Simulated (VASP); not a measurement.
Input of a VASP 6.6.1 run:

INCAR

```
SYSTEM = NbSi
PREC     = Accurate       ! precision mode
ENCUT    = 500            ! plane-wave cutoff, eV
EDIFF    = 1E-6           ! SCF threshold, eV
ISMEAR   = 0              ! smearing method
SIGMA    = 0.1            ! smearing width, eV
LREAL    = .False.        ! projectors in reciprocal space
LASPH    = .True.         ! aspherical terms in the spheres
NELM     = 120            ! most SCF steps
ALGO     = Normal         ! electronic algorithm
ISIF     = 2              ! what is computed and relaxed
LWAVE    = .False.        ! write WAVECAR
LCHARG   = .False.        ! write CHGCAR
GGA      = PE             ! functional
NBANDS   = 16             ! bands
GGA_COMPAT= .False.
```

KPOINTS

```
regular mesh
0
Gamma
  6 6 6
  0 0 0
```

POSCAR

```
NbSi
1.0
    0.0000000000      2.8812968047      2.8812968047
    2.8812968047      0.0000000000      2.8812968047
    2.8812968047      2.8812968047      0.0000000000
Nb Si
1 1
Direct
    0.0000000000      0.0000000000      0.0000000000
    0.7500000000      0.7500000000      0.7500000000
```

Potentials or basis: VASP PAW PBE potentials, release 64 (Nb_sv, Si).

Command:

```bash
$ cat potpaw_PBE.64/Nb_sv/POTCAR potpaw_PBE.64/Si/POTCAR > POTCAR
$ mpirun -np 1 vasp_std > vasp.out
```

Problem. Estimate the band gap on the k mesh.

Solution. Zero (an odd number of electrons rules out a gap without spin polarisation).

Problem. Predict the pressure.

Solution. 0.2 GPa.

Caveat: an odd number of electrons without spin polarisation forces a metal; a magnetic or distorted state may lie lower.

Cost: the PBE single point behind this (2 atoms in its input) took 9.5 s of wall time on one MPI rank of Intel Xeon 8481C. The host was shared, so the time is rough.
